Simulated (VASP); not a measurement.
Input of a VASP 6.6.1 run:

Contents of INCAR:

```
PREC = Accurate
ENCUT = 600
EDIFF = 1E-6
ISMEAR = 0
SIGMA = 0.1
LREAL = F
LASPH = T
NELM = 100
ALGO = Normal
ISIF = 3
LWAVE = F
LCHARG = F
GGA = PE
IBRION = 2
NSW = 90
EDIFFG = -0.04
```

Contents of KPOINTS:

```
regular mesh
0
Gamma
  6 6 6
```

File POSCAR:

```
AlIn2As3
1.0
   -2.0121097600      2.0121097600      8.5366587200
    2.0121097600     -2.0121097600      8.5366587200
    2.0121097600      2.0121097600     -8.5366587200
Al In As
1 2 3
Direct
    0.2500000000      0.7500000000      0.5000000000
    0.5833333300      0.0833333300      0.5000000000
    0.9166666700      0.4166666700      0.5000000000
    0.0000000000      0.0000000000      0.0000000000
    0.6666666700      0.6666666700      0.0000000000
    0.3333333300      0.3333333300      0.0000000000
```

Potentials or basis: VASP PAW PBE potentials, release 64 (Al, In_d, As).

Launch:

```console
$ cat potpaw_PBE.64/Al/POTCAR potpaw_PBE.64/In_d/POTCAR potpaw_PBE.64/As/POTCAR > POTCAR
$ mpirun -np 1 vasp_std > vasp.out
```

(1) What does it give for the band gap on the k mesh?

(2) Predict the relaxed volume.

(3) Predict the relaxed cell.

(4) Predict the space group after relaxing (to 0.1 Å).

Results:

(1) 0.11 eV.

(2) 27.37 Å³/atom.

(3) a = 9.534 Å, b = 9.534 Å, c = 9.534 Å, α = 154.17°, β = 154.17°, γ = 36.85°.

(4) I-4m2 (No. 119).

Caveat: the volume moved by over 15 % at a fixed basis, so the end points are rough; semilocal functionals underestimate gaps, and a narrow one can read as zero; spin-orbit coupling is left out, which moves the levels of the heavy elements.

Run time: the PBE cell relaxation behind this (6 atoms in its input) took 28 min of wall time on one MPI rank of Intel Xeon 6975P-C (Granite Rapids). The host was shared with other jobs.
